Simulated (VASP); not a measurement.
The system is Cd2TeO.

```
CELL_PARAMETERS angstrom
3.96907 0.00000 0.00000
0.00000 3.96907 0.00000
0.00000 0.00000 5.60919
ATOMIC_POSITIONS crystal
Cd 0.00000 0.00000 0.50000
Cd 0.50000 0.50000 0.00000
Te 0.00000 0.00000 0.00000
O 0.50000 0.50000 0.50000
```

The cell was generated, and may not be a known phase.

| Item | Value |
| --- | --- |
| Program | VASP 6.6.1 |
| Task | relaxation of cell and atoms |
| Functional | PBE |
| Potentials or basis | VASP PAW PBE potentials, release 64 (Cd, Te, O) |
| Cutoff | 600 eV |
| k mesh | 4 × 4 × 3 |
| Occupations | gaussian, width 0.15 eV |
| Spin | no spin polarisation |

At the start: pressure 0.3 GPa; volume 22.09 Å³/atom.

Question: Where does the relaxation end?

Answer: Over 3 steps the energy falls by 6.8 meV/atom and the volume is 22.31 Å³/atom (+1.0 %); space group P4/mmm (No. 123, to 0.1 Å) before and after.

The path:
```csv
step,energy change (eV),largest force (eV/Å),pressure (GPa),volume (Å³)
1,0.0000,0.0000,0.33,88.36
2,-0.0230,0.0000,-0.14,88.93
3,-0.0272,0.0000,-0.33,89.26
```

Final structure:
```xyz
4
Lattice="4.0343 0.0000 0.0000 0.0000 4.0343 0.0000 0.0000 0.0000 5.4840" Properties=species:S:1:pos:R:3 pbc="T T T"
Cd    0.0000    0.0000    2.7420
Cd    2.0172    2.0172    0.0000
Te    0.0000    0.0000    0.0000
O     2.0172    2.0172    2.7420
```

Caveat: the k points lie up to 0.39 Å⁻¹ apart in the final cell, too coarse for converged energies and pressures of a metal.

The PBE cell relaxation behind this (4 atoms in its input) took 52 s (wall time) on one MPI rank of Intel Xeon (Emerald Rapids). The command was `mpirun -np 1 vasp_std > vasp.out`. The host was shared with other jobs.
